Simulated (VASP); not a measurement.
# RbAg4 in VASP: single point with PBE

Aim: the single point of RbAg4 with PBE.

Program: VASP 6.6.1. These are calculated values, not measurements. Logs are shortened: lines on timing, memory, paths and dates and some standing lists are left out, and cuts for length are marked.

**1. The cell of the first run**

The typed cell holds 5 atoms: a = 5.503 Å, b = 5.503 Å, c = 5.503 Å, α = 103.67°, β = 103.67°, γ = 121.83°.

**2. Single point, PBE**

Contents of INCAR:

```
PREC = Accurate
ENCUT = 500
EDIFF = 1E-6
ISMEAR = 0
SIGMA = 0.2
LREAL = False
LASPH = True
NELM = 120
ALGO = Normal
ISIF = 2
LWAVE = False
LCHARG = True
GGA = PE
LELF = True
LVHAR = True
NBANDS = 34
GGA_COMPAT = False
```

Contents of KPOINTS:

```
Automatic mesh
0
Gamma
  4 4 4
```

Contents of POSCAR:

```
RbAg4
1.0
   -3.4006061445      3.4006061445      2.6753389165
    3.4006061445     -3.4006061445      2.6753389165
    3.4006061445      3.4006061445     -2.6753389165
Rb Ag
1 4
Direct
    0.5000000000      0.5000000000      0.0000000000
    1.0000403941      0.3022097759      0.3022501701
    0.6977902241      1.0000403941      0.6978306182
    0.3022097759     -0.0000403941      0.3021693818
   -0.0000403941      0.6977902241      0.6977498299
```

Potentials or basis: VASP PAW PBE potentials, release 64 (Rb_sv, Ag).

Run with:

```sh
cat potpaw_PBE.64/Rb_sv/POTCAR potpaw_PBE.64/Ag/POTCAR > POTCAR
mpirun -np 1 vasp_std > vasp.out
```

OUTCAR:

```text
PREC = Accurate
   ENCUT = 500
   EDIFF = 1E-6
   ISMEAR = 0
   LREAL = False
   LASPH = True
   NELM = 120
   ISIF = 2
   GGA = PE

 ion  position               nearest neighbor table
   1  0.500  0.500  0.000-   2 3.37   5 3.37   4 3.37   3 3.37   3 3.37   4 3.37   5 3.37   2 3.37
                             2 3.66   5 3.66   4 3.66   3 3.66   3 3.66   4 3.66   5 3.66   2 3.66
   2  0.000  0.302  0.302-   5 2.69   4 2.91   3 2.91   3 3.28   4 3.28   3 3.28   4 3.28   1 3.37
                             1 3.37   1 3.66   1 3.66
   3  0.698  0.000  0.698-   4 2.69   5 2.91   2 2.91   2 3.28   5 3.28   2 3.28   5 3.28   1 3.37
                             1 3.37   1 3.66   1 3.66
   4  0.302  1.000  0.302-   3 2.69   2 2.91   5 2.91   5 3.28   2 3.28   5 3.28   2 3.28   1 3.37
                             1 3.37   1 3.66   1 3.66
   5  1.000  0.698  0.698-   2 2.69   3 2.91   4 2.91   4 3.28   3 3.28   4 3.28   3 3.28   1 3.37
                             1 3.37   1 3.66   1 3.66

  LATTYP: Found a body centered tetragonal cell.
 ALAT       =     6.8012122890
 C/A-ratio  =     0.7867241318

  Lattice vectors:

 A1 = (  -3.4006061445,   3.4006061445,   2.6753389165)
 A2 = (   3.4006061445,  -3.4006061445,   2.6753389165)
 A3 = (   3.4006061445,   3.4006061445,  -2.6753389165)

Analysis of symmetry for initial positions (statically):
=====================================================================
 Subroutine PRICEL returns:
 Original cell was already a primitive cell.

 Routine SETGRP: Setting up the symmetry group for a
 body centered tetragonal supercell.

 Subroutine GETGRP returns: Found  8 space group operations
 (whereof  8 operations were pure point group operations)
 out of a pool of 16 trial point group operations.

The static configuration has the point symmetry C_4h.

Analysis of symmetry for dynamics (positions and initial velocities):
=====================================================================
 Subroutine PRICEL returns:
 Original cell was already a primitive cell.

 Routine SETGRP: Setting up the symmetry group for a
 body centered tetragonal supercell.

 Subroutine GETGRP returns: Found  8 space group operations
 (whereof  8 operations were pure point group operations)
 out of a pool of 16 trial point group operations.

The dynamic configuration has the point symmetry C_4h.

 Subroutine INISYM returns: Found  8 space group operations
 (whereof  8 operations are pure point group operations),
 and found     1 'primitive' translations

----------------------------------------------------------------------------------------

                                     Primitive cell

  volume of cell :     123.7518

  direct lattice vectors                    reciprocal lattice vectors
    -3.400606145  3.400606145  2.675338916     0.000000000  0.147032611  0.186892209
     3.400606145 -3.400606145  2.675338916     0.147032611  0.000000000  0.186892209
     3.400606145  3.400606145 -2.675338916     0.147032611  0.147032611  0.000000000

  length of vectors
     5.503242918  5.503242918  5.503242918     0.237796733  0.237796733  0.207935512

  position of ions in fractional coordinates (direct lattice)
     0.500000000  0.500000000  0.000000000
     0.000040394  0.302209776  0.302250170
     0.697790224  0.000040394  0.697830618
     0.302209776  0.999959606  0.302169382
     0.999959606  0.697790224  0.697749830

  ion indices of the primitive-cell ions
   primitive index   ion index
                 1           1
                 2           2
                 3           3
                 4           4
                 5           5

----------------------------------------------------------------------------------------

 KPOINTS: Automatic mesh

Automatic generation of k-mesh.
 Grid dimensions read from file:
 generate k-points for:    4    4    4

 Generating k-lattice:

  Cartesian coordinates                     Fractional coordinates (reciprocal lattice)
     0.000000000  0.036758153  0.046723052     0.250000000  0.000000000  0.000000000
     0.036758153  0.000000000  0.046723052     0.000000000  0.250000000  0.000000000
     0.036758153  0.036758153  0.000000000     0.000000000  0.000000000  0.250000000

  Length of vectors
     0.059449183  0.059449183  0.051983878

  Shift w.r.t. Gamma in fractional coordinates (k-lattice)
     0.000000000  0.000000000  0.000000000

 Subroutine IBZKPT returns following result:
 ===========================================

 Found     14 irreducible k-points:

 Following reciprocal coordinates:
            Coordinates               Weight
  0.000000  0.000000  0.000000      1.000000
  0.250000  0.000000  0.000000      8.000000
  0.500000  0.000000  0.000000      4.000000
  0.250000  0.250000  0.000000      8.000000
  0.500000  0.250000  0.000000      8.000000
 -0.250000  0.500000  0.000000      8.000000
 -0.250000  0.250000  0.000000      4.000000
  0.500000  0.500000  0.000000      2.000000
  0.250000  0.250000  0.250000      2.000000
 -0.250000  0.250000  0.250000      4.000000
  0.500000  0.500000  0.250000      4.000000
 -0.250000  0.500000  0.250000      8.000000
 -0.250000 -0.250000  0.250000      2.000000
  0.500000  0.500000  0.500000      1.000000
   k-points           NKPTS =     14   k-points in BZ     NKDIM =     14   number of bands    NBANDS=     34
   number of dos      NEDOS =    301   number of ions     NIONS =      5
   total plane-waves  NPLWV =  64000
   dimension x,y,z NGX =    40 NGY =   40 NGZ =   40
   dimension x,y,z NGXF=    80 NGYF=   80 NGZF=   80
   ions per type =               1   4
   NGX,Y,Z   is equivalent  to a cutoff of  12.08, 12.08, 12.08 a.u.
   NGXF,Y,Z  is equivalent  to a cutoff of  24.17, 24.17, 24.17 a.u.
 SYSTEM =  unknown system
   PREC   = accura    normal or accurate (medium, high low for compatibility)
   ISTART =      0    job   : 0-new  1-cont  2-samecut
   ICHARG =      2    charge: 1-file 2-atom 10-const
   ISPIN  =      1    spin polarized calculation?
   LNONCOLLINEAR =      F non collinear calculations
   LSORBIT =      F    spin-orbit coupling
   LASPH  =      T    aspherical Exc in radial PAW
   ENCUT  =  500.0 eV  36.75 Ry    6.06 a.u.  10.03 10.03 10.03*2*pi/ulx,y,z
   NELM   =    120;   NELMIN=  2; NELMDL= -5     # of ELM steps
   EDIFF  = 0.1E-05   stopping-criterion for ELM
   LREAL  =      F    real-space projection
   EDIFFG = 0.1E-04   stopping-criterion for IOM
   NSW    =      0    number of steps for IOM
   IBRION =     -1    ionic relax: 0-MD 1-quasi-New 2-CG
   NFREE  =      0    steps in history (QN), initial steepest desc. (CG)
   ISIF   =      2    stress and relaxation
   ISYM   =      2    0-nonsym 1-usesym 2-fastsym
   POTIM  = 0.5000    time-step for ionic-motion
   TEBEG  =    0.0;   TEEND  =   0.0 temperature during run
   PSTRESS=    0.0 pullay stress
   NELECT =      53.0000    total number of electrons
   NUPDOWN=      -1.0000    fix difference up-down
   EMIN   =  10.00;   EMAX   =-10.00  energy-range for DOS
   EFERMI =   0.00;   METHOD = LEGACY
   ISMEAR =     0;   SIGMA  =   0.20  broadening in eV -4-tet -1-fermi 0-gaus
   EFERMI_NEDOS =   21; number of points for ismear=-14 and -15
   IALGO  =     38    algorithm
   IMIX   =      4    mixing-type and parameters
     AMIX     =   0.40;   BMIX     =  1.00
     AMIX_MAG =   1.60;   BMIX_MAG =  1.00
  volume/ion in A,a.u.               =      24.75       167.02
  Fermi-wavevector in a.u.,A,eV,Ry     =   1.234003  2.331928 20.718462  1.522764
  Thomas-Fermi vector in A             =   2.368711
   LORBIT       =      0    0 simple, 1 ext, 2 COOP (PROOUT), +10 PAW based schemes
   GGA     = PE    functional components
   LHFCALC =     F    Hartree Fock is set to
   AEXX    =    0.0000 exact exchange contribution
   IVDW    =     0    specifies the selected vdW correction
   LEPSILON=     F    determine dielectric tensor
   LRPA    =     F    only Hartree local field effects (RPA)
 non-spin polarized calculation
 Gauss-broadening in eV      SIGMA  =   0.20
  energy-cutoff  :      500.00
  volume of cell :      123.75
 maximum number of plane-waves:      3178
   NGX = 21   NGY = 21   NGZ = 21

 number of electron      53.0000001 magnetization

 Free energy of the ion-electron system (eV)
  ---------------------------------------------------
  ext. energy  EPLUGINS =         0.00000000
  ---------------------------------------------------
  free energy    TOTEN  =       -10.72210907 eV

  energy without entropy =      -10.69192174  energy(sigma->0) =      -10.70701540

 E-fermi :   4.1940     XC(G=0):  -9.9839

 val. band max:        4.1612066609   @ k =  -0.2500   0.5000   0.2500
 cond. band min:       4.3626044339   @ k =   0.2500   0.0000   0.0000
 fundamental gap:      0.2013977731
 Fermi energy:         4.1939700608

 k-point     1 :       0.0000    0.0000    0.0000
  band No.  band energies     occupation
      1     -22.3502      2.00000
      2      -6.6260      2.00000
      3      -6.5846      2.00000
      4      -6.5846      2.00000
      5      -1.2864      2.00000
      6      -0.6033      2.00000
[... 26 lines left out ...]
     33       8.3542      0.00000
     34       9.7840      0.00000

 k-point     2 :       0.2500    0.0000    0.0000
  band No.  band energies     occupation
      1     -22.3490      2.00000
      2      -6.6712      2.00000
      3      -6.5926      2.00000
      4      -6.5886      2.00000
      5      -0.9850      2.00000
      6      -0.4311      2.00000
[... 26 lines left out ...]
     33       9.9555      0.00000
     34      10.7685      0.00000

 k-point     3 :       0.5000    0.0000    0.0000
  band No.  band energies     occupation
      1     -22.3479      2.00000
      2      -6.7118      2.00000
      3      -6.5971      2.00000
      4      -6.5929      2.00000
      5      -0.7122      2.00000
      6      -0.6309      2.00000
[... 26 lines left out ...]
     33      10.6121      0.00000
     34      11.0262      0.00000
[... 334 lines left out ...]
 k-point    13 :      -0.2500   -0.2500    0.2500
  band No.  band energies     occupation
      1     -22.3480      2.00000
      2      -6.7041      2.00000
      3      -6.5961      2.00000
      4      -6.5961      2.00000
      5      -0.9999      2.00000
      6      -0.5728      2.00000
[... 26 lines left out ...]
     33       9.7195      0.00000
     34      12.1559      0.00000

 k-point    14 :       0.5000    0.5000    0.5000
  band No.  band energies     occupation
      1     -22.3478      2.00000
      2      -6.6442      2.00000
      3      -6.6316      2.00000
      4      -6.6316      2.00000
      5      -1.0608      2.00000
      6      -0.6415      2.00000
[... 26 lines left out ...]
     33       9.8014      0.00000
     34      12.3758      0.00000

------------------------ aborting loop because EDIFF is reached ----------------------------------------

  FORCE on cell =-STRESS in cart. coord.  units (eV):
  Direction    XX          YY          ZZ          XY          YZ          ZX
  --------------------------------------------------------------------------------------
  -------------------------------------------------------------------------------------
  Total        0.0344896      0.0344896      0.4956206      0.0000000      0.0000000      0.0000000
  in kB        0.4465267      0.4465267      6.4166510      0.0000002      0.0000000      0.0000000
  external PRESSURE =       2.4365682 kB  Pullay stress =       0.0000000 kB

 VOLUME and BASIS-vectors are now :
 -----------------------------------------------------------------------------
  energy-cutoff  :      500.00
  volume of cell :      123.75
      direct lattice vectors                 reciprocal lattice vectors
    -3.400606145  3.400606145  2.675338916     0.000000000  0.147032611  0.186892209
     3.400606145 -3.400606145  2.675338916     0.147032611  0.000000000  0.186892209
     3.400606145  3.400606145 -2.675338916     0.147032611  0.147032611  0.000000000

 POSITION                                       TOTAL-FORCE (eV/Angst)
 -----------------------------------------------------------------------------------
      0.00000      0.00000      2.67534         0.000000     -0.000000     -0.000000
      2.05539      0.00027     -0.00000         0.003714     -0.000155      0.000000
      0.00027      4.74582     -0.00000        -0.000155     -0.003714      0.000000
      3.40033     -1.34521      2.67534         0.000155      0.003714      0.000000
      1.34521      3.40033      2.67534        -0.003714      0.000155     -0.000000
 -----------------------------------------------------------------------------------
    total drift:                               -0.000000     -0.000000      0.000000

  FREE ENERGIE OF THE ION-ELECTRON SYSTEM (eV)
  ---------------------------------------------------
  free  energy   TOTEN  =       -10.7221090655 eV

  energy  without entropy=      -10.6919217427  energy(sigma->0) =      -10.70701540
```

It took 54 s on 1 thread of Intel Xeon 8481C, shared host; peak memory 0.26 GiB.

Results:

```
Free energy            : -10.7221 eV
Pressure               : 0.2 GPa
Largest force          : 0.004 eV/Å
Band gap on the k mesh : zero (an odd number of electrons rules out a gap without spin polarisation)
```

Forces in eV/Å, atoms in the order of the input:
```
Rb   0.000  0.000  0.000
Ag   0.004  0.000  0.000
Ag   0.000 -0.004  0.000
Ag   0.000  0.004  0.000
Ag  -0.004  0.000  0.000
```

Stress tensor (GPa, compression positive):
```
0.04 0.00 0.00
0.00 0.04 0.00
0.00 0.00 0.64
```

Caveat: the k points lie up to 0.37 Å⁻¹ apart, too coarse for converged energies and pressures of a metal.

The gap in the log of VASP goes by the Fermi energy; the results here count the filled bands.